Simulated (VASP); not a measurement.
Runs of VASP 6.6.1 on KBr. It takes space group Pm-3m (No. 221, cubic). Conventional cell: a = 3.976 Å, b = 3.976 Å, c = 3.976 Å, α = 90.00°, β = 90.00°, γ = 90.00°. K (site symmetry m-3m) has 8 Br at 3.44 Å and 6 K at 3.98 Å within 4.5 Å. Br (site symmetry m-3m) has 8 K at 3.44 Å and 6 Br at 3.98 Å within 4.5 Å. 

```csv
level,potentials or basis,k mesh,cutoff (eV),smearing,grid for exact exchange (PRECFOCK),share of exact exchange,screening parameter,gap on the mesh (eV),pressure (GPa)
r2SCAN,"VASP PAW PBE potentials, release 64 (K_sv, Br)",4 × 4 × 4,550,gaussian 0.01 eV,-,-,-,4.77,0.0
PBE-based global hybrid with 40 % exact exchange,"VASP PAW PBE potentials, release 64 (K_sv, Br)",4 × 4 × 4,400,gaussian 0.01 eV,Normal,0.4,-,7.08,0.1
r2SCAN,"VASP PAW PBE potentials, release 64 (K_sv, Br)",4 × 4 × 4,550,methfessel-paxton 0.2 eV,-,-,-,4.77,0.0
PBE-based screened hybrid with 40 % exact exchange,"VASP PAW PBE potentials, release 64 (K_sv, Br)",4 × 4 × 4,400,gaussian 0.01 eV,Normal,0.4,0.3 1/Å,5.55,(b)
HSE06,"VASP PAW PBE potentials, release 64 (K_sv, Br)",2 × 2 × 2,400,gaussian 0.01 eV,Normal,0.25,0.2079 1/Å,5.20,1.9
r2SCAN,"VASP PAW PBE potentials, release 64 (K_sv, Br)",4 × 4 × 4,550,methfessel-paxton 0.001 eV,-,-,-,4.77,0.0
LDA,"VASP PAW LDA potentials, release 64 (K_sv, Br)",2 × 2 × 2,500,gaussian 0.01 eV,-,-,-,(a),-0.3
PBE-based screened hybrid with 75 % exact exchange,"VASP PAW PBE potentials, release 64 (K_sv, Br)",4 × 4 × 4,400,gaussian 0.01 eV,Normal,0.75,0.2078 1/Å,(c),-0.3
```

Alike in all rows: task single point; no spin polarisation; cell as given.

Estimate the missing entries.

(a) 3.48; (b) 0.3; (c) 7.67.

Caveats: some runs use coarse meshes; the structure was generated, so it needn't be the stable form of KBr; the PAW data sets were made with another functional, which shifts forces and pressure a little (at least some runs).

A k mesh can miss the band edges, and the runs leave out spin-orbit coupling on Br.

Run times: 8 timed runs behind this (inputs of 2 atoms) needed 4.3 s to 3.9 min of wall time each (median 32 s), on one MPI rank of Intel Xeon Platinum 8375C (Ice Lake). Among them: LDA single point, 4.3 s; HSE06 single point, 25 s; r2SCAN single point (3 runs), 31 to 33 s each. Launch command: `mpirun -np 1 vasp_std > vasp.out`. The times give a sense of scale, and aren't a controlled comparison. The hosts were shared, so the times are rough.
